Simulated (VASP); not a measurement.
Crystal: YBe.

```
CELL_PARAMETERS angstrom
0.00000 2.57091 2.57091
2.57091 0.00000 2.57091
2.57091 2.57091 0.00000
ATOMIC_POSITIONS crystal
Be 0.50000 0.50000 0.50000
Y 0.00000 0.00000 0.00000
```

* Program: VASP 6.6.1
* Task: relaxation of cell and atoms
* Functional: PBE
* Potentials or basis: VASP PAW PBE potentials, release 64 (Be, Y_sv)
* Cutoff: 600 eV
* k mesh: 6 × 6 × 6
* Occupations: fermi-dirac, width 0.1 eV
* Spin: no spin polarisation

At the start: pressure 28.7 GPa; volume 16.99 Å³/atom.

Problem. How do energy, volume and symmetry change on relaxing?

Solution. Over 5 steps the energy falls by 427.8 meV/atom and the volume is 22.96 Å³/atom (+35.1 %); space group Fm-3m (No. 225, to 0.1 Å) before and after.

The path:
```csv
step,energy change (eV),largest force (eV/Å),pressure (GPa),volume (Å³)
1,0.0000,0.0000,28.67,33.99
2,-0.7657,0.0000,-4.97,51.24
3,-0.8555,0.0000,0.19,45.78
4,-0.8556,0.0000,-0.13,46.04
5,-0.8556,0.0000,0.01,45.92
```

Final structure:
```yaml
crystal:
  lattice:
    - [0.00000, 2.84226, 2.84226]
    - [2.84226, 0.00000, 2.84226]
    - [2.84226, 2.84226, 0.00000]
  atoms:
    - { symbol: Be, position: [0.50000, 0.50000, 0.50000] }
    - { symbol: Y, position: [0.00000, 0.00000, 0.00000] }
```

Caveat: the volume moved by over 15 % at a fixed basis, so the end points are rough.

Time and hardware: the PBE cell relaxation behind this (2 atoms in its input) needed 79 s on one MPI rank of Intel Xeon (Emerald Rapids). Launch command: `mpirun -np 1 vasp_std > vasp.out`. The host was shared, so the time is rough.
